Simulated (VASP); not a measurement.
# Zr2Si4GePd (I-42m) in VASP: single point with PBE

Aim: the single point of Zr2Si4GePd with PBE.

Program: VASP 6.6.1. These are calculated values, not measurements. Logs are shortened: lines on timing, memory, paths and dates and some standing lists are left out, and cuts for length are marked.

**1. The cell of the first run**

The structure is tetragonal, space group I-42m (No. 121). Conventional cell: a = 5.922 Å, b = 5.922 Å, c = 7.559 Å, α = 90.00°, β = 90.00°, γ = 90.00°. Within 3.8 Å of Zr (site symmetry 222) lie 8 Si at 2.84 to 2.86 Å and 2 Ge at 2.96 Å and 2 Pd at 2.96 Å and 2 Zr at 3.78 Å. Within 3.4 Å of Si (site symmetry m) lie 2 Pd at 2.52 to 3.15 Å and 2 Ge at 2.54 to 3.13 Å and 4 Zr at 2.84 to 2.86 Å and 5 Si at 3.02 to 3.37 Å. Within 3.4 Å of Ge (site symmetry -42m) lie 8 Si at 2.54 to 3.13 Å and 4 Zr at 2.96 Å. Within 3.3 Å of Pd (site symmetry -42m) lie 8 Si at 2.52 to 3.15 Å and 4 Zr at 2.96 Å.

The cell was generated, and may not be a known phase.

**2. Single point, PBE**

INCAR

```
SYSTEM = Zr2Si4GePd
PREC = Accurate ; ENCUT = 500
EDIFF = 1E-6 ; ISMEAR = 0
SIGMA = 0.1 ; LREAL = .False.
LASPH = .True. ; NELM = 120
ALGO = Normal ; ISIF = 2
LWAVE = .False. ; LCHARG = .False.
GGA = PE ; NBANDS = 42
GGA_COMPAT = .False.
```

KPOINTS

```
Automatic mesh
0
Gamma
  4 4 4
  0 0 0
```

POSCAR

```
Zr2Si4GePd
1.0
   -2.9609008112      2.9609008112      3.7796622113
    2.9609008112     -2.9609008112      3.7796622113
    2.9609008112      2.9609008112     -3.7796622113
Zr Si Ge Pd
2 4 1 1
Direct
    0.5000000000      0.0000000000      0.5000000000
    0.0000000000      0.5000000000      0.5000000000
    0.9533315796      0.5511730113      0.0000000000
    0.5511730113      0.9533315796      0.0000000000
    0.0466684204      0.0466684204      0.5978414318
    0.4488269887      0.4488269887      0.4021585682
    0.5000000000      0.5000000000      0.0000000000
    0.0000000000      0.0000000000      0.0000000000
```

Potentials or basis: VASP PAW PBE potentials, release 64 (Zr_sv, Si, Ge_d, Pd).

On the command line:

```bash
$ cat potpaw_PBE.64/Zr_sv/POTCAR potpaw_PBE.64/Si/POTCAR potpaw_PBE.64/Ge_d/POTCAR potpaw_PBE.64/Pd/POTCAR > POTCAR
$ mpirun -np 1 vasp_std > vasp.out
```

OUTCAR:

```text
SYSTEM = Zr2Si4GePd
   PREC = Accurate
   ENCUT = 500
   EDIFF = 1E-6
   ISMEAR = 0
   LREAL = .False.
   LASPH = .True.
   NELM = 120
   ISIF = 2
   GGA = PE

 ion  position               nearest neighbor table
   1  0.500  0.000  0.500-   5 2.84   4 2.84   3 2.84   6 2.84   6 2.86   3 2.86   4 2.86   5 2.86
                             8 2.96   7 2.96   7 2.96   8 2.96   2 3.78   2 3.78
   2  0.000  0.500  0.500-   5 2.84   3 2.84   4 2.84   6 2.84   6 2.86   4 2.86   3 2.86   5 2.86
                             8 2.96   8 2.96   7 2.96   7 2.96   1 3.78   1 3.78
   3  0.953  0.551  0.000-   8 2.52   7 2.54   1 2.84   2 2.84   2 2.86   1 2.86   6 3.02   5 3.02
                             6 3.02   5 3.02   8 3.15
   4  0.551  0.953  0.000-   8 2.52   7 2.54   2 2.84   1 2.84   1 2.86   2 2.86   6 3.02   5 3.02
                             6 3.02   5 3.02   8 3.15
   5  0.047  0.047  0.598-   8 2.52   7 2.54   2 2.84   1 2.84   1 2.86   2 2.86   4 3.02   3 3.02
                             3 3.02   4 3.02   8 3.15
   6  0.449  0.449  0.402-   8 2.52   7 2.54   1 2.84   2 2.84   2 2.86   1 2.86   3 3.02   4 3.02
                             4 3.02   3 3.02   8 3.15
   7  0.500  0.500  0.000-   6 2.54   4 2.54   3 2.54   5 2.54   1 2.96   2 2.96   1 2.96   2 2.96

   8  0.000  0.000  0.000-   5 2.52   4 2.52   3 2.52   6 2.52   1 2.96   2 2.96   2 2.96   1 2.96
                             4 3.15   3 3.15   6 3.15   5 3.15

  LATTYP: Found a body centered tetragonal cell.
 ALAT       =     5.9218016224
 C/A-ratio  =     1.2765244270

  Lattice vectors:

 A1 = (  -2.9609008112,   2.9609008112,   3.7796622113)
 A2 = (   2.9609008112,  -2.9609008112,   3.7796622113)
 A3 = (   2.9609008112,   2.9609008112,  -3.7796622113)

Analysis of symmetry for initial positions (statically):
=====================================================================
 Subroutine PRICEL returns:
 Original cell was already a primitive cell.

 Routine SETGRP: Setting up the symmetry group for a
 body centered tetragonal supercell.

 Subroutine GETGRP returns: Found  8 space group operations
 (whereof  8 operations were pure point group operations)
 out of a pool of 16 trial point group operations.

The static configuration has the point symmetry D_2d.

Analysis of symmetry for dynamics (positions and initial velocities):
=====================================================================
 Subroutine PRICEL returns:
 Original cell was already a primitive cell.

 Routine SETGRP: Setting up the symmetry group for a
 body centered tetragonal supercell.

 Subroutine GETGRP returns: Found  8 space group operations
 (whereof  8 operations were pure point group operations)
 out of a pool of 16 trial point group operations.

The dynamic configuration has the point symmetry D_2d.

 Subroutine INISYM returns: Found  8 space group operations
 (whereof  8 operations are pure point group operations),
 and found     1 'primitive' translations

----------------------------------------------------------------------------------------

                                     Primitive cell

  volume of cell :     132.5442

  direct lattice vectors                    reciprocal lattice vectors
    -2.960900811  2.960900811  3.779662211     0.000000000  0.168867528  0.132286954
     2.960900811 -2.960900811  3.779662211     0.168867528  0.000000000  0.132286954
     2.960900811  2.960900811 -3.779662211     0.168867528  0.168867528  0.000000000

  length of vectors
     5.640896530  5.640896530  5.640896530     0.214513589  0.214513589  0.238814748

  position of ions in fractional coordinates (direct lattice)
     0.500000000  0.000000000  0.500000000
     0.000000000  0.500000000  0.500000000
     0.953331580  0.551173011  0.000000000
     0.551173011  0.953331580  0.000000000
     0.046668420  0.046668420  0.597841432
     0.448826989  0.448826989  0.402158568
     0.500000000  0.500000000  0.000000000
     0.000000000  0.000000000  0.000000000

  ion indices of the primitive-cell ions
   primitive index   ion index
                 1           1
                 2           2
                 3           3
                 4           4
                 5           5
                 6           6
                 7           7
                 8           8

----------------------------------------------------------------------------------------

 KPOINTS: Automatic mesh

Automatic generation of k-mesh.
 Grid dimensions read from file:
 generate k-points for:    4    4    4

 Generating k-lattice:

  Cartesian coordinates                     Fractional coordinates (reciprocal lattice)
     0.000000000  0.042216882  0.033071738     0.250000000  0.000000000  0.000000000
     0.042216882  0.000000000  0.033071738     0.000000000  0.250000000  0.000000000
     0.042216882  0.042216882  0.000000000     0.000000000  0.000000000  0.250000000

  Length of vectors
     0.053628397  0.053628397  0.059703687

  Shift w.r.t. Gamma in fractional coordinates (k-lattice)
     0.000000000  0.000000000  0.000000000

 Subroutine IBZKPT returns following result:
 ===========================================

 Found     13 irreducible k-points:

 Following reciprocal coordinates:
            Coordinates               Weight
  0.000000  0.000000  0.000000      1.000000
  0.250000 -0.000000  0.000000      8.000000
  0.500000 -0.000000  0.000000      4.000000
  0.250000  0.250000  0.000000      8.000000
  0.500000  0.250000  0.000000     16.000000
 -0.250000  0.250000  0.000000      4.000000
  0.500000  0.500000  0.000000      2.000000
  0.250000  0.250000  0.250000      2.000000
 -0.250000  0.250000  0.250000      4.000000
  0.500000  0.500000  0.250000      4.000000
 -0.250000  0.500000  0.250000      8.000000
 -0.250000 -0.250000  0.250000      2.000000
  0.500000  0.500000  0.500000      1.000000
   k-points           NKPTS =     13   k-points in BZ     NKDIM =     13   number of bands    NBANDS=     42
   number of dos      NEDOS =    301   number of ions     NIONS =      8
   total plane-waves  NPLWV =  74088
   dimension x,y,z NGX =    42 NGY =   42 NGZ =   42
   dimension x,y,z NGXF=    84 NGYF=   84 NGZF=   84
   ions per type =               2   4   1   1
   NGX,Y,Z   is equivalent  to a cutoff of  12.38, 12.38, 12.38 a.u.
   NGXF,Y,Z  is equivalent  to a cutoff of  24.76, 24.76, 24.76 a.u.
 SYSTEM =  Zr2Si4GePd
   PREC   = accura    normal or accurate (medium, high low for compatibility)
   ISTART =      0    job   : 0-new  1-cont  2-samecut
   ICHARG =      2    charge: 1-file 2-atom 10-const
   ISPIN  =      1    spin polarized calculation?
   LNONCOLLINEAR =      F non collinear calculations
   LSORBIT =      F    spin-orbit coupling
   LASPH  =      T    aspherical Exc in radial PAW
   ENCUT  =  500.0 eV  36.75 Ry    6.06 a.u.  10.28 10.28 10.28*2*pi/ulx,y,z
   NELM   =    120;   NELMIN=  2; NELMDL= -5     # of ELM steps
   EDIFF  = 0.1E-05   stopping-criterion for ELM
   LREAL  =      F    real-space projection
   EDIFFG = 0.1E-04   stopping-criterion for IOM
   NSW    =      0    number of steps for IOM
   IBRION =     -1    ionic relax: 0-MD 1-quasi-New 2-CG
   NFREE  =      0    steps in history (QN), initial steepest desc. (CG)
   ISIF   =      2    stress and relaxation
   ISYM   =      2    0-nonsym 1-usesym 2-fastsym
   POTIM  = 0.5000    time-step for ionic-motion
   TEBEG  =    0.0;   TEEND  =   0.0 temperature during run
   PSTRESS=    0.0 pullay stress
   NELECT =      64.0000    total number of electrons
   NUPDOWN=      -1.0000    fix difference up-down
   EMIN   =  10.00;   EMAX   =-10.00  energy-range for DOS
   EFERMI =   0.00;   METHOD = LEGACY
   ISMEAR =     0;   SIGMA  =   0.10  broadening in eV -4-tet -1-fermi 0-gaus
   EFERMI_NEDOS =   21; number of points for ismear=-14 and -15
   IALGO  =     38    algorithm
   IMIX   =      4    mixing-type and parameters
     AMIX     =   0.40;   BMIX     =  1.00
     AMIX_MAG =   1.60;   BMIX_MAG =  1.00
  volume/ion in A,a.u.               =      16.57       111.81
  Fermi-wavevector in a.u.,A,eV,Ry     =   1.284344  2.427058 22.443337  1.649539
  Thomas-Fermi vector in A             =   2.416543
   LORBIT       =      0    0 simple, 1 ext, 2 COOP (PROOUT), +10 PAW based schemes
   GGA     = PE    functional components
   LHFCALC =     F    Hartree Fock is set to
   AEXX    =    0.0000 exact exchange contribution
   IVDW    =     0    specifies the selected vdW correction
   LEPSILON=     F    determine dielectric tensor
   LRPA    =     F    only Hartree local field effects (RPA)
 non-spin polarized calculation
 Gauss-broadening in eV      SIGMA  =   0.10
  energy-cutoff  :      500.00
  volume of cell :      132.54
 maximum number of plane-waves:      3397
 NGX is ok and might be reduce to    42

 number of electron      63.9999991 magnetization

 Free energy of the ion-electron system (eV)
  ---------------------------------------------------
  ext. energy  EPLUGINS =         0.00000000
  ---------------------------------------------------
  free energy    TOTEN  =       -51.34273332 eV

  energy without entropy =      -51.30631205  energy(sigma->0) =      -51.32452269

 E-fermi :   9.9372     XC(G=0): -11.5683

 val. band max:        9.9306389144   @ k =   0.2500  -0.0000   0.0000
 cond. band min:       9.9493478839   @ k =   0.5000  -0.0000   0.0000
 fundamental gap:      0.0187089695
 Fermi energy:         9.9372238628

 k-point     1 :       0.0000    0.0000    0.0000
  band No.  band energies     occupation
      1     -39.2485      2.00000
      2     -39.2390      2.00000
      3     -17.4025      2.00000
      4     -17.4025      2.00000
      5     -17.3522      2.00000
      6     -17.3197      2.00000
[... 34 lines left out ...]
     41      13.1729      0.00000
     42      13.1761      0.00000
[... 499 lines left out ...]
      2     -39.2420      2.00000
      3     -17.4133      2.00000
      4     -17.4133      2.00000
      5     -17.3704      2.00000
      6     -17.3141      2.00000
[... 34 lines left out ...]
     41      13.2777      0.00000
     42      13.2777      0.00000

------------------------ aborting loop because EDIFF is reached ----------------------------------------

  FORCE on cell =-STRESS in cart. coord.  units (eV):
  Direction    XX          YY          ZZ          XY          YZ          ZX
  --------------------------------------------------------------------------------------
  -------------------------------------------------------------------------------------
  Total        0.0367155      0.0367155     -0.1835713      0.0000000     -0.0000000      0.0000000
  in kB        0.4438127      0.4438127     -2.2189870      0.0000000     -0.0000000      0.0000000
  external PRESSURE =      -0.4437872 kB  Pullay stress =       0.0000000 kB

 VOLUME and BASIS-vectors are now :
 -----------------------------------------------------------------------------
  energy-cutoff  :      500.00
  volume of cell :      132.54
      direct lattice vectors                 reciprocal lattice vectors
    -2.960900811  2.960900811  3.779662211     0.000000000  0.168867528  0.132286954
     2.960900811 -2.960900811  3.779662211     0.168867528  0.000000000  0.132286954
     2.960900811  2.960900811 -3.779662211     0.168867528  0.168867528  0.000000000

 POSITION                                       TOTAL-FORCE (eV/Angst)
 -----------------------------------------------------------------------------------
      0.00000      2.96090      0.00000        -0.000000      0.000000     -0.000000
      2.96090      0.00000      0.00000         0.000000      0.000000     -0.000000
     -1.19075      1.19075      5.68652        -0.002105      0.002105      0.009260
      1.19075     -1.19075      5.68652         0.002105     -0.002105      0.009260
      1.77015      1.77015     -1.90686        -0.002105     -0.002105     -0.009260
      1.19075      1.19075      1.87281         0.002105      0.002105     -0.009260
      0.00000      0.00000      3.77966         0.000000      0.000000     -0.000000
      0.00000      0.00000      0.00000        -0.000000      0.000000     -0.000000
 -----------------------------------------------------------------------------------
    total drift:                                0.000002      0.000002      0.000002

  FREE ENERGIE OF THE ION-ELECTRON SYSTEM (eV)
  ---------------------------------------------------
  free  energy   TOTEN  =       -51.3427333171 eV

  energy  without entropy=      -51.3063120539  energy(sigma->0) =      -51.32452269
```

Wall time 1.9 min (1 thread of Intel Xeon (Emerald Rapids), shared host); peak memory 0.3 GiB.

Results:

```yaml
Free_energy: -51.3427 eV
Pressure: 0.0 GPa
Largest_force: 0.010 eV/Å
Band_gap_on_the_k_mesh: zero (bands 32 and 33 overlap by 0.33 eV)
```

Forces on the atoms (eV/Å):
```
Zr   0.000  0.000  0.000
Zr   0.000  0.000  0.000
Si  -0.002  0.002  0.009
Si   0.002 -0.002  0.009
Si  -0.002 -0.002 -0.009
Si   0.002  0.002 -0.009
Ge   0.000  0.000  0.000
Pd   0.000  0.000  0.000
```

Stress tensor (GPa, compression positive):
```
 0.04  0.00  0.00
 0.00  0.04  0.00
 0.00  0.00 -0.22
```
